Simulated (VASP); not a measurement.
Write the native input for VASP 6.6.1 that does the following.

* Task: single point
* Functional: PBE
* Potentials or basis: VASP PAW PBE potentials, release 64 (N, Ba_sv, H)
* Cutoff: 520 eV
* k mesh: 2 × 4 × 2
* Occupations: tetrahedron
* Spin: no spin polarisation
* Dipole correction: no
* Further INCAR settings: ALGO = Normal; EDIFF = 1e-06; NBANDS = 36

The structure of Ba2HN lies in POSCAR:

```
Ba2HN
1.0
    6.1774020000      3.5629160000     -0.0174170000
   -2.0669690000      3.5764870000      0.0191580000
    2.0281050000      1.2072610000      6.9778580000
N Ba H
2 4 2
Direct
    0.9428011313      0.4941132409      0.5296097378
    0.4921377970      0.9448996961      0.5871413800
    0.2751102371      0.4977862309      0.7082854088
    0.7317633410      1.0013860512      0.7392490028
    0.2322810959      0.9017973002      0.2747936411
    0.7087918339      0.5983473224      0.3172203976
    0.9560734463     -0.0004788116      0.0955311937
    0.4693604324      0.5378301145      0.0555371149
```

One way to write it, as run:

INCAR

```
SYSTEM = Ba2HN
ALGO     = Normal         ! electronic algorithm
EDIFF    = 1E-6           ! SCF threshold, eV
ENCUT    = 520            ! plane-wave cutoff, eV
GGA      = PE             ! functional
ISIF     = 2              ! what is computed and relaxed
ISMEAR   = -5             ! smearing method
LASPH    = .TRUE.         ! aspherical terms in the spheres
LCHARG   = .FALSE.        ! write CHGCAR
LREAL    = .FALSE.        ! projectors in reciprocal space
LWAVE    = .FALSE.        ! write WAVECAR
NBANDS   = 36             ! bands
NELM     = 100            ! most SCF steps
PREC     = Accurate       ! precision mode
SIGMA    = 0.1            ! smearing width, eV
```

KPOINTS

```
k-points
0
G
  2 4 2
  0 0 0
```

Potentials or basis: VASP PAW PBE potentials, release 64 (N, Ba_sv, H).

Command:

```bash
$ cat potpaw_PBE.64/N/POTCAR potpaw_PBE.64/Ba_sv/POTCAR potpaw_PBE.64/H/POTCAR > POTCAR
$ mpirun -np 1 vasp_std > vasp.out
```

It gave:

```json
{
  "Pressure": "2.5 GPa",
  "Largest force": "2.498 eV/Å",
  "Band gap on the k mesh": "0.71 eV (least direct gap 0.87 eV)"
}
```

Caveat: the k points lie up to 0.46 Å⁻¹ apart; semilocal functionals underestimate gaps, and a narrow one can read as zero; spin-orbit coupling is left out, which moves the levels of the heavy elements; forces of over 1 eV/Å act on the atoms, so gaps and moduli don't describe the material at rest.

Wall time 86 s on 1 thread of Intel(R) Xeon(R) Platinum 8488C (Sapphire Rapids), on a shared host, peak memory 0.33 GiB.
